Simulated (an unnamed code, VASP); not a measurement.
# KOs2 in VASP and in the unnamed code

```xyz
6
Lattice="0.0000 4.0008 4.0008 4.0008 0.0000 4.0008 4.0008 4.0008 0.0000" Properties=species:S:1:pos:R:3 pbc="T T T"
K     0.0000    0.0000    0.0000
K     2.0004    2.0004    2.0004
Os    5.0011    5.0011    5.0011
Os    5.0011    3.0006    3.0006
Os    3.0006    3.0006    5.0011
Os    3.0006    5.0011    3.0006
```

Alike in both runs: task single point; functional r2SCAN; k mesh 6 × 6 × 6; no spin polarisation.

|  | VASP | unnamed code |
| --- | --- | --- |
| version | VASP 6.6.1 | unnamed code |
| potentials or method | VASP PAW PBE potentials, release 64 (K_sv, Os) | PAW plane waves |
| plane-wave cutoff (eV) | 660 | 500 |
| occupations | methfessel-paxton of order 1, width 0.0149 eV | cold, width 0.0149 eV |
| valence electrons in the cell | 50 | 82 |

```tsv
	VASP	unnamed code	unnamed code less VASP
pressure (GPa)	-15.4	-15.5	-0.11
```

VASP's potentials were made for PBE, not for r2SCAN. VASP's potentials hold 50 valence electrons a cell and the unnamed code's 82, so a difference there can come from the potentials and not from the codes.

Neither program's run includes spin-orbit coupling.
